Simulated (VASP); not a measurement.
A run of VASP 6.6.1:

The input INCAR:

```
SYSTEM = Mo6CO
PREC     = Accurate       ! precision mode
ENCUT    = 520            ! plane-wave cutoff, eV
EDIFF    = 1E-6           ! SCF threshold, eV
ISMEAR   = 0              ! smearing method
SIGMA    = 0.1            ! smearing width, eV
LREAL    = .False.        ! projectors in reciprocal space
LASPH    = .True.         ! aspherical terms in the spheres
NELM     = 100            ! most SCF steps
ALGO     = Normal         ! electronic algorithm
ISIF     = 2              ! what is computed and relaxed
LWAVE    = .False.        ! write WAVECAR
LCHARG   = .False.        ! write CHGCAR
LDIPOL   = .True.       
IDIPOL   = 3            
DIPOL    = 0.5 0.5 0.331
GGA      = PE             ! functional
NBANDS   = 57             ! bands
```

File KPOINTS:

```
Automatic mesh
0
Gamma
  6 6 1
  0 0 0
```

File POSCAR:

```
Mo6CO
1.0
    4.4695355114      0.0000000000      0.0000000000
   -2.2347677557      3.8707312960      0.0000000000
    0.0000000000      0.0000000000     22.2594351375
Mo C O
6 1 1
Direct
    0.6666666667      0.3333333333      0.1796990793
    0.3333333333      0.6666666667      0.2206857490
    0.0000000000      0.0000000000      0.2616724188
    0.6666666667      0.3333333333      0.2990140341
    0.3333333333      0.6666666667      0.3355214634
    0.0000000000      0.0000000000      0.3710532224
    0.1666666667      0.3333333333      0.4910023579
    0.3165091527      0.6330183053      0.4910023579
```

Potentials or basis: VASP PAW PBE potentials, release 64 (Mo_sv, C, O).

Command:

```sh
$ cat potpaw_PBE.64/Mo_sv/POTCAR potpaw_PBE.64/C/POTCAR potpaw_PBE.64/O/POTCAR > POTCAR
$ mpirun -np 1 vasp_std > vasp.out
```

Hardware: 1 thread of Intel(R) Xeon(R) 6975P-C (Granite Rapids), on a shared host.

How long does it take, and how much memory?

Wall time 6.6 min on 1 thread of Intel(R) Xeon(R) 6975P-C (Granite Rapids), on a shared host, peak memory 0.63 GiB. Counts: scf iterations 32, k points 13.
